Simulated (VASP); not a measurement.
**SrPb6: single point with PBE**

The system is SrPb6, a slab with vacuum.

```xyz
7
Lattice="5.0048 0.0000 0.0000 0.0000 5.0048 0.0000 0.0000 0.0000 24.5072" Properties=species:S:1:pos:R:3 pbc="T T T"
Pb    0.0000    2.5024    8.5000
Pb    2.5024    0.0000    8.5000
Pb    2.5024    2.5024   11.0024
Pb    0.0000    2.5024   13.8208
Pb    2.5024    0.0000   13.8208
Pb    2.5024    2.5024   15.8873
Sr    0.0000    0.0000   11.0024
```

This cell differs from its parent crystal: atoms taken out.

| Quantity | Value |
| --- | --- |
| Program | VASP 6.6.1 |
| Task | single point |
| Functional | PBE |
| Potentials or basis | VASP PAW PBE potentials, release 64 (Pb_d, Sr_sv) |
| Cutoff | 400 eV |
| k mesh | 10 × 10 × 1 |
| Occupations | gaussian, width 0.1 eV |
| Spin | no spin polarisation |

```yaml
Largest_force: 0.668 eV/Å
Band_gap_on_the_k_mesh: zero (bands 47 and 48 overlap by 0.97 eV)
```

Forces on the atoms (eV/Å):
```
Pb   0.000  0.000 -0.081
Pb   0.000  0.000 -0.081
Pb   0.000  0.000 -0.522
Pb   0.000  0.000 -0.041
Pb   0.000  0.000 -0.041
Pb   0.000  0.000  0.099
Sr   0.000  0.000  0.668
```

Levels at points of the mesh, in eV from the Fermi level:
```tsv
k point	band 45	band 46	band 47	band 48	band 49	band 50
(0.00, 0.00, 0.00)	-1.26	-0.49	0.48	1.12	1.13	1.13
(0.50, 0.00, 0.00)	-0.19	-0.06	0.27	0.33	0.45	0.87
(0.50, 0.50, 0.00)	-1.74	-1.73	-0.50	-0.50	1.68	1.76
```

Run time: 16 min on 1 thread of Intel(R) Xeon(R) Platinum 8259CL CPU @ 2.50GHz (Skylake/Cascade Lake), on a shared host, peak memory 0.68 GiB.

Caveat: the cell differs from its parent crystal (atoms taken out); spin-orbit coupling is left out, which moves the levels of the heavy elements.
